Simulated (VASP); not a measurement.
# Pt3Pb (Pm-3m) in VASP: further runs

Pt3Pb is run at these levels: LDA; tasks: electric field gradients.

Program: VASP 6.6.1. These are calculated values, not measurements. Logs are shortened: lines on timing, memory, paths and dates and some standing lists are left out, and cuts for length are marked.

## (1) The cell of the first run

It takes space group Pm-3m (No. 221, cubic). The conventional cell has a = 4.031 Å, b = 4.031 Å, c = 4.031 Å, α = 90.00°, β = 90.00°, γ = 90.00°. Pt (site symmetry 4/mmm) has 8 Pt at 2.85 Å and 4 Pb at 2.85 Å within 3.8 Å. Pb (site symmetry m-3m) has 12 Pt at 2.85 Å within 3.8 Å.

## (2) Electric field gradients, LDA (16.37 Å³/atom)

Contents of INCAR:

```
PREC = Accurate ; ENCUT = 400
EDIFF = 1E-8 ; ISMEAR = -1
SIGMA = 0.03 ; LREAL = False
LASPH = True ; NELM = 120
ALGO = Normal ; ISIF = 2
LWAVE = False ; LCHARG = False
GGA = CA ; LEFG = True
NBANDS = 30 ; GGA_COMPAT = False
```

Contents of KPOINTS:

```
Automatic mesh
0
Gamma
  9 9 9
```

Contents of POSCAR:

```
Pt3Pb
1.0
    4.0307642800      0.0000000000      0.0000000000
    0.0000000000      4.0307642800      0.0000000000
    0.0000000000      0.0000000000      4.0307642800
Pt Pb
3 1
Direct
    0.0000000000      0.5000000000      0.5000000000
    0.5000000000      0.0000000000      0.5000000000
    0.5000000000      0.5000000000      0.0000000000
    0.0000000000      0.0000000000      0.0000000000
```

Potentials or basis: VASP PAW LDA potentials, release 64 (Pt, Pb_d).

Command:

```sh
cat potpaw_LDA.64/Pt/POTCAR potpaw_LDA.64/Pb_d/POTCAR > POTCAR
mpirun -np 1 vasp_std > vasp.out
```

OUTCAR:

```text
PREC = Accurate
   ENCUT = 400
   EDIFF = 1E-8
   ISMEAR = -1
   LREAL = False
   LASPH = True
   NELM = 120
   ISIF = 2
   GGA = CA

 ion  position               nearest neighbor table
   1  0.000  0.500  0.500-   2 2.85   3 2.85   4 2.85   3 2.85   4 2.85   2 2.85   4 2.85   4 2.85
                             2 2.85   3 2.85   3 2.85   2 2.85
   2  0.500  0.000  0.500-   1 2.85   3 2.85   4 2.85   3 2.85   4 2.85   1 2.85   3 2.85   3 2.85
                             1 2.85   4 2.85   4 2.85   1 2.85
   3  0.500  0.500  0.000-   1 2.85   2 2.85   4 2.85   1 2.85   2 2.85   2 2.85   4 2.85   2 2.85
                             1 2.85   4 2.85   1 2.85   4 2.85
   4  0.000  0.000  0.000-   1 2.85   2 2.85   3 2.85   1 2.85   2 2.85   1 2.85   3 2.85   1 2.85
                             2 2.85   3 2.85   2 2.85   3 2.85

  LATTYP: Found a simple cubic cell.
 ALAT       =     4.0307642800

  Lattice vectors:

 A1 = (   4.0307642800,   0.0000000000,   0.0000000000)
 A2 = (   0.0000000000,   4.0307642800,   0.0000000000)
 A3 = (   0.0000000000,   0.0000000000,   4.0307642800)

Analysis of symmetry for initial positions (statically):
=====================================================================
 Subroutine PRICEL returns:
 Original cell was already a primitive cell.

 Routine SETGRP: Setting up the symmetry group for a
 simple cubic supercell.

 Subroutine GETGRP returns: Found 48 space group operations
 (whereof 48 operations were pure point group operations)
 out of a pool of 48 trial point group operations.

The static configuration has the point symmetry O_h .

Analysis of symmetry for dynamics (positions and initial velocities):
=====================================================================
 Subroutine PRICEL returns:
 Original cell was already a primitive cell.

 Routine SETGRP: Setting up the symmetry group for a
 simple cubic supercell.

 Subroutine GETGRP returns: Found 48 space group operations
 (whereof 48 operations were pure point group operations)
 out of a pool of 48 trial point group operations.

The dynamic configuration has the point symmetry O_h .

 Subroutine INISYM returns: Found 48 space group operations
 (whereof 48 operations are pure point group operations),
[... 144 lines left out ...]
  free energy    TOTEN  =       -27.12893807 eV

  energy without entropy =      -27.12638993  energy(sigma->0) =      -27.12766400

 E-fermi :  11.5902     XC(G=0): -13.3324

 val. band max:       11.5159889790   @ k =   0.1111   0.1111   0.0000
 cond. band min:      11.6057138775   @ k =   0.4444   0.4444   0.3333
 fundamental gap:      0.0897248986
 Fermi energy:        11.5902234691

 k-point     1 :       0.0000    0.0000    0.0000
  band No.  band energies     occupation
      1      -5.8462      2.00000
      2      -5.8462      2.00000
      3      -5.7867      2.00000
      4      -5.7867      2.00000
      5      -5.7867      2.00000
      6      -1.1040      2.00000
[... 781 lines left out ...]
     29      20.8684      0.00000
     30      21.4828      0.00000

 [... further k-points ...]

------------------------ aborting loop because EDIFF is reached ----------------------------------------

  FORCE on cell =-STRESS in cart. coord.  units (eV):
  Direction    XX          YY          ZZ          XY          YZ          ZX
  --------------------------------------------------------------------------------------
  -------------------------------------------------------------------------------------
  Total        0.9012008      0.9012008      0.9012008      0.0000000     -0.0000000     -0.0000000
  in kB       22.0480380     22.0480380     22.0480380      0.0000000     -0.0000000     -0.0000000
  external PRESSURE =      22.0480380 kB  Pullay stress =       0.0000000 kB

 VOLUME and BASIS-vectors are now :
 -----------------------------------------------------------------------------
  energy-cutoff  :      400.00
  volume of cell :       65.49
      direct lattice vectors                 reciprocal lattice vectors
     4.030764280  0.000000000  0.000000000     0.248091908  0.000000000  0.000000000
     0.000000000  4.030764280  0.000000000     0.000000000  0.248091908  0.000000000
     0.000000000  0.000000000  4.030764280     0.000000000  0.000000000  0.248091908

 POSITION                                       TOTAL-FORCE (eV/Angst)
 -----------------------------------------------------------------------------------
      0.00000      2.01538      2.01538         0.000000      0.000000      0.000000
      2.01538      0.00000      2.01538         0.000000      0.000000      0.000000
      2.01538      2.01538      0.00000         0.000000      0.000000      0.000000
      0.00000      0.00000      0.00000         0.000000      0.000000      0.000000
 -----------------------------------------------------------------------------------
    total drift:                                0.000000      0.000000      0.000000

  FREE ENERGIE OF THE ION-ELECTRON SYSTEM (eV)
  ---------------------------------------------------
  free  energy   TOTEN  =       -27.1289380747 eV

  energy  without entropy=      -27.1263899252  energy(sigma->0) =      -27.12766400

 Electric field gradients (V/A^2)
---------------------------------------------------------------------
 ion       V_xx      V_yy      V_zz      V_xy      V_xz      V_yz
---------------------------------------------------------------------
   1    -152.404    76.202    76.202     0.000    -0.000     0.000
   2      76.202  -152.404    76.202     0.000    -0.000     0.000
   3      76.202    76.202  -152.404     0.000    -0.000     0.000
   4      -0.000    -0.000    -0.000     0.000    -0.000    -0.000
---------------------------------------------------------------------

 Electric field gradients after diagonalization (V/A^2)
 (convention: |V_zz| > |V_xx| > |V_yy|)
----------------------------------------------------------------------
 ion       V_xx      V_yy      V_zz     asymmetry (V_yy - V_xx)/ V_zz
----------------------------------------------------------------------
   1      76.202    76.202  -152.404       0.000
   2      76.202    76.202  -152.404       0.000
   3      76.202    76.202  -152.404       0.000
   4      -0.000    -0.000    -0.000      -0.171
----------------------------------------------------------------------

           NMR quadrupolar parameters

 Cq : quadrupolar parameter    Cq=e*Q*V_zz/h
 eta: asymmetry parameters     (V_yy - V_xx)/ V_zz
 Q  : nuclear electric quadrupole moment in mb (millibarn)
----------------------------------------------------------------------
 ion       Cq(MHz)       eta       Q (mb)
----------------------------------------------------------------------
   1      -0.369       0.000       1.000
   2      -0.369       0.000       1.000
   3      -0.369       0.000       1.000
   4      -0.000      -0.171       1.000
----------------------------------------------------------------------
```

OSZICAR:

```text
N       E                     dE             d eps       ncg     rms          rms(c)
DAV:   1     0.360816510430E+03    0.36082E+03   -0.18054E+04  2122   0.137E+03
DAV:   2    -0.208210749874E+01   -0.36290E+03   -0.34068E+03  2318   0.378E+02
DAV:   3    -0.273655873114E+02   -0.25283E+02   -0.24505E+02  2396   0.108E+02
DAV:   4    -0.280109037503E+02   -0.64532E+00   -0.64379E+00  2398   0.166E+01
DAV:   5    -0.280372304920E+02   -0.26327E-01   -0.26323E-01  2960   0.355E+00    0.179E+01
DAV:   6    -0.272558092487E+02    0.78142E+00   -0.17606E+00  2370   0.908E+00    0.925E+00
DAV:   7    -0.271414115877E+02    0.11440E+00   -0.14960E-01  2904   0.443E+00    0.348E+00
DAV:   8    -0.271302014650E+02    0.11210E-01   -0.18093E-02  2890   0.948E-01    0.301E-01
DAV:   9    -0.271289407030E+02    0.12608E-02   -0.57939E-03  2816   0.960E-01    0.400E-02
DAV:  10    -0.271289392938E+02    0.14092E-05   -0.18427E-04  2920   0.180E-01    0.147E-02
DAV:  11    -0.271289380407E+02    0.12532E-05   -0.74316E-06  2998   0.235E-02    0.364E-03
DAV:  12    -0.271289380778E+02   -0.37192E-07   -0.69011E-07  2478   0.671E-03    0.141E-03
DAV:  13    -0.271289380747E+02    0.31655E-08   -0.25062E-08  1880   0.176E-03
   1 F= -.27128938E+02 E0= -.27127664E+02  d E =-.254815E-02
```

stdout:

```text
POSCAR found type information on POSCAR PtPb
 POSCAR found :  2 types and       4 ions
 scaLAPACK will be used
 LDA part: xc-table for (Slater(with rela. corr.)+CA(PZ))
 , standard interpolation
 POSCAR, INCAR and KPOINTS ok, starting setup
 FFT: planning ... GRIDC
 FFT: planning ... GRID_SOFT
 FFT: planning ... GRID
 WAVECAR not read
 entering main loop
ion   1

ion   2

ion   3

ion   4
```

Run time: 48 s. Hardware: 1 thread of Intel Xeon (Emerald Rapids), shared host; peak memory 0.16 GiB.

What came out:

* Free energy: -27.1289 eV
* Pressure: 2.2 GPa
* Band gap on the k mesh: zero (bands 22 and 23 overlap by 0.39 eV)
* Largest electric field gradient by atom: Pt -152.4; Pb -0.0 V/Å²

Electric field gradients, principal values (V/Å²):
```
atom   least  middle  greatest (by size)
1 Pt  76.202  76.202            -152.404
2 Pt  76.202  76.202            -152.404
3 Pt  76.202  76.202            -152.404
4 Pb   0.000   0.000               0.000
```

Caveat: without QUAD_EFG the Cq values of the log hold for a quadrupole moment of 1 mb, not for the nuclei; spin-orbit coupling is left out, which moves the levels of the heavy elements.

## (3) Electric field gradients, LDA (17.71 Å³/atom)

This run uses another cell than the first one, of 17.71 Å³/atom.

Contents of INCAR:

```
SYSTEM = Pt3Pb
PREC = Accurate
ENCUT = 400
EDIFF = 1E-8
ISMEAR = -1
SIGMA = 0.03
LREAL = .False.
LASPH = .True.
NELM = 120
ALGO = Normal
ISIF = 2
LWAVE = .False.
LCHARG = .False.
LEFG = .True.
NBANDS = 30
GGA_COMPAT = .False.
```

Contents of KPOINTS:

```
Automatic mesh
0
Gamma
  9 9 9
  0 0 0
```

Contents of POSCAR:

```
Pt3Pb
1.0
    4.1375888334      0.0000000000      0.0000000000
    0.0000000000      4.1375888334      0.0000000000
    0.0000000000      0.0000000000      4.1375888334
Pt Pb
3 1
Direct
    0.0000000000      0.5000000000      0.5000000000
    0.5000000000      0.0000000000      0.5000000000
    0.5000000000      0.5000000000      0.0000000000
    0.0000000000      0.0000000000      0.0000000000
```

Potentials or basis: VASP PAW LDA potentials, release 64 (Pt, Pb_d).

Command:

```sh
cat potpaw_LDA.64/Pt/POTCAR potpaw_LDA.64/Pb_d/POTCAR > POTCAR
mpirun -np 1 vasp_std > vasp.out
```

OUTCAR:

```text
SYSTEM = Pt3Pb
   PREC = Accurate
   ENCUT = 400
   EDIFF = 1E-8
   ISMEAR = -1
   LREAL = .False.
   LASPH = .True.
   NELM = 120
   ISIF = 2

 ion  position               nearest neighbor table
   1  0.000  0.500  0.500-   2 2.93   3 2.93   4 2.93   3 2.93   4 2.93   2 2.93   4 2.93   4 2.93
                             2 2.93   3 2.93   3 2.93   2 2.93
   2  0.500  0.000  0.500-   1 2.93   3 2.93   4 2.93   3 2.93   4 2.93   1 2.93   3 2.93   3 2.93
                             1 2.93   4 2.93   4 2.93   1 2.93
   3  0.500  0.500  0.000-   1 2.93   2 2.93   4 2.93   1 2.93   2 2.93   2 2.93   4 2.93   2 2.93
                             1 2.93   4 2.93   1 2.93   4 2.93
   4  0.000  0.000  0.000-   1 2.93   2 2.93   3 2.93   1 2.93   2 2.93   1 2.93   3 2.93   1 2.93
                             2 2.93   3 2.93   2 2.93   3 2.93

  LATTYP: Found a simple cubic cell.
[... 1025 lines left out ...]
   1    -132.848    66.424    66.424     0.000    -0.000     0.000
   2      66.424  -132.848    66.424     0.000    -0.000    -0.000
   3      66.424    66.424  -132.848     0.000    -0.000    -0.000
   4      -0.000     0.000    -0.000    -0.000    -0.000    -0.000
---------------------------------------------------------------------

 Electric field gradients after diagonalization (V/A^2)
 (convention: |V_zz| > |V_xx| > |V_yy|)
----------------------------------------------------------------------
 ion       V_xx      V_yy      V_zz     asymmetry (V_yy - V_xx)/ V_zz
----------------------------------------------------------------------
   1      66.424    66.424  -132.848       0.000
   2      66.424    66.424  -132.848       0.000
   3      66.424    66.424  -132.848       0.000
   4      -0.000     0.000    -0.000      -0.960
----------------------------------------------------------------------

           NMR quadrupolar parameters

 Cq : quadrupolar parameter    Cq=e*Q*V_zz/h
 eta: asymmetry parameters     (V_yy - V_xx)/ V_zz
 Q  : nuclear electric quadrupole moment in mb (millibarn)
----------------------------------------------------------------------
 ion       Cq(MHz)       eta       Q (mb)
----------------------------------------------------------------------
   1      -0.321       0.000       1.000
   2      -0.321       0.000       1.000
   3      -0.321       0.000       1.000
   4      -0.000      -0.960       1.000
----------------------------------------------------------------------
```

Run time: 50 s. Hardware: 1 thread of Intel Xeon 8481C, shared host; peak memory 0.17 GiB.

Results:

- Free energy: -26.9398 eV
- Pressure: -12.5 GPa
- Band gap on the k mesh: zero (bands 22 and 23 overlap by 0.32 eV)
- Largest electric field gradient by atom: Pt -132.8; Pb -0.0 V/Å²

Levels at points of the mesh, in eV from the Fermi level:
| k point | band 20 | band 21 | band 22 | band 23 | band 24 | band 25 |
| --- | --- | --- | --- | --- | --- | --- |
| (0.00, 0.00, 0.00) | -0.82 | -0.40 | 0.06 | 0.06 | 0.06 | 1.17 |

Electric field gradients, principal values (V/Å²):
```
atom   least  middle  greatest (by size)
1 Pt  66.424  66.424            -132.848
2 Pt  66.424  66.424            -132.848
3 Pt  66.424  66.424            -132.848
4 Pb   0.000   0.000               0.000
```

Caveat: the cell stands under tension; without QUAD_EFG the Cq values of the log hold for a quadrupole moment of 1 mb, not for the nuclei; spin-orbit coupling is left out, which moves the levels of the heavy elements.

## (4) Electric field gradients, LDA (16.54 Å³/atom)

This run uses another cell than the first one, of 16.54 Å³/atom.

Contents of INCAR:

```
SYSTEM = Pt3Pb
PREC = Accurate ; ENCUT = 400
EDIFF = 1E-8 ; ISMEAR = -1
SIGMA = 0.03 ; LREAL = .FALSE.
LASPH = .TRUE. ; NELM = 120
ALGO = Normal ; ISIF = 2
LWAVE = .FALSE. ; LCHARG = .FALSE.
LEFG = .TRUE. ; NBANDS = 30
GGA_COMPAT = .FALSE.
```

Contents of KPOINTS:

```
Automatic mesh
0
G
  9 9 9
  0 0 0
```

Contents of POSCAR:

```
Pt3Pb
1.0
    4.0444279923      0.0000000000      0.0000000000
    0.0000000000      4.0444279923      0.0000000000
    0.0000000000      0.0000000000      4.0444279923
Pt Pb
3 1
Direct
    0.0000000000      0.5000000000      0.5000000000
    0.5000000000      0.0000000000      0.5000000000
    0.5000000000      0.5000000000      0.0000000000
    0.0000000000      0.0000000000      0.0000000000
```

Potentials or basis: VASP PAW LDA potentials, release 64 (Pt, Pb_d).

Command:

```sh
cat potpaw_LDA.64/Pt/POTCAR potpaw_LDA.64/Pb_d/POTCAR > POTCAR
mpirun -np 1 vasp_std > vasp.out
```

OUTCAR:

```text
SYSTEM = Pt3Pb
   PREC = Accurate
   ENCUT = 400
   EDIFF = 1E-8
   ISMEAR = -1
   LREAL = .FALSE.
   LASPH = .TRUE.
   NELM = 120
   ISIF = 2

 ion  position               nearest neighbor table
   1  0.000  0.500  0.500-   2 2.86   3 2.86   4 2.86   3 2.86   4 2.86   2 2.86   4 2.86   4 2.86
                             2 2.86   3 2.86   3 2.86   2 2.86
   2  0.500  0.000  0.500-   1 2.86   3 2.86   4 2.86   3 2.86   4 2.86   1 2.86   3 2.86   3 2.86
                             1 2.86   4 2.86   4 2.86   1 2.86
   3  0.500  0.500  0.000-   1 2.86   2 2.86   4 2.86   1 2.86   2 2.86   2 2.86   4 2.86   2 2.86
                             1 2.86   4 2.86   1 2.86   4 2.86
   4  0.000  0.000  0.000-   1 2.86   2 2.86   3 2.86   1 2.86   2 2.86   1 2.86   3 2.86   1 2.86
                             2 2.86   3 2.86   2 2.86   3 2.86

  LATTYP: Found a simple cubic cell.
 ALAT       =     4.0444279923

  Lattice vectors:

 A1 = (   4.0444279923,   0.0000000000,   0.0000000000)
 A2 = (   0.0000000000,   4.0444279923,   0.0000000000)
 A3 = (   0.0000000000,   0.0000000000,   4.0444279923)

Analysis of symmetry for initial positions (statically):
=====================================================================
[... 1001 lines left out ...]
      0.00000      0.00000      0.00000         0.000000      0.000000      0.000000
 -----------------------------------------------------------------------------------
    total drift:                                0.000000      0.000000      0.000000

  FREE ENERGIE OF THE ION-ELECTRON SYSTEM (eV)
  ---------------------------------------------------
  free  energy   TOTEN  =       -27.1339013748 eV

  energy  without entropy=      -27.1313409829  energy(sigma->0) =      -27.13262118

 Electric field gradients (V/A^2)
---------------------------------------------------------------------
 ion       V_xx      V_yy      V_zz      V_xy      V_xz      V_yz
---------------------------------------------------------------------
   1    -149.841    74.921    74.921    -0.000     0.000    -0.000
   2      74.921  -149.841    74.921    -0.000    -0.000     0.000
   3      74.921    74.921  -149.841    -0.000    -0.000     0.000
   4      -0.000    -0.000    -0.000    -0.000     0.000    -0.000
---------------------------------------------------------------------

 Electric field gradients after diagonalization (V/A^2)
 (convention: |V_zz| > |V_xx| > |V_yy|)
----------------------------------------------------------------------
 ion       V_xx      V_yy      V_zz     asymmetry (V_yy - V_xx)/ V_zz
----------------------------------------------------------------------
   1      74.921    74.921  -149.841       0.000
   2      74.921    74.921  -149.841       0.000
   3      74.921    74.921  -149.841       0.000
   4      -0.000    -0.000    -0.000      -0.028
----------------------------------------------------------------------

           NMR quadrupolar parameters

 Cq : quadrupolar parameter    Cq=e*Q*V_zz/h
 eta: asymmetry parameters     (V_yy - V_xx)/ V_zz
 Q  : nuclear electric quadrupole moment in mb (millibarn)
----------------------------------------------------------------------
 ion       Cq(MHz)       eta       Q (mb)
----------------------------------------------------------------------
   1      -0.362       0.000       1.000
   2      -0.362       0.000       1.000
   3      -0.362       0.000       1.000
   4      -0.000      -0.028       1.000
----------------------------------------------------------------------
```

stdout:

```text
POSCAR found type information on POSCAR PtPb
 POSCAR found :  2 types and       4 ions
 scaLAPACK will be used
 LDA part: xc-table for (Slater(with rela. corr.)+CA(PZ))
 , standard interpolation
 POSCAR, INCAR and KPOINTS ok, starting setup
 FFT: planning ... GRIDC
 FFT: planning ... GRID_SOFT
 FFT: planning ... GRID
 WAVECAR not read
 entering main loop
ion   1

ion   2

ion   3

ion   4
```

Wall time 58 s (1 thread of Intel Xeon 8481C, shared host); peak memory 0.16 GiB.

What came out:

```
Free energy                             : -27.1339 eV
Pressure                                : -0.1 GPa
Band gap on the k mesh                  : zero (bands 22 and 23 overlap by 0.38 eV)
Largest electric field gradient by atom : Pt -149.8; Pb -0.0 V/Å²
```

Electric field gradients, principal values (V/Å²):
```tsv
atom	least	middle	greatest (by size)
1 Pt	74.921	74.921	-149.841
2 Pt	74.921	74.921	-149.841
3 Pt	74.921	74.921	-149.841
4 Pb	0.000	0.000	0.000
```

Caveat: without QUAD_EFG the Cq values of the log hold for a quadrupole moment of 1 mb, not for the nuclei; spin-orbit coupling is left out, which moves the levels of the heavy elements.

## (5) The runs side by side

```tsv
cell	gap on the mesh (eV)	pressure (GPa)
a = 4.031 Å, 4 atoms	none	2.2
a = 4.138 Å, 4 atoms	none	-12.5
a = 4.044 Å, 4 atoms	none	-0.1
```

Alike in all rows: task electric field gradients; level LDA; potentials or basis VASP PAW LDA potentials, release 64 (Pt, Pb_d); no spin polarisation; k mesh 9 × 9 × 9; cutoff (eV) 400; smearing fermi-dirac 0.03 eV.

Caveats: spin-orbit coupling is left out, which moves the levels of the heavy elements; the cell stands under tension (at least some runs).

Absolute energies hang on the potentials; compare differences alone.

The gap in the log of VASP goes by the Fermi energy; the results here count the filled bands.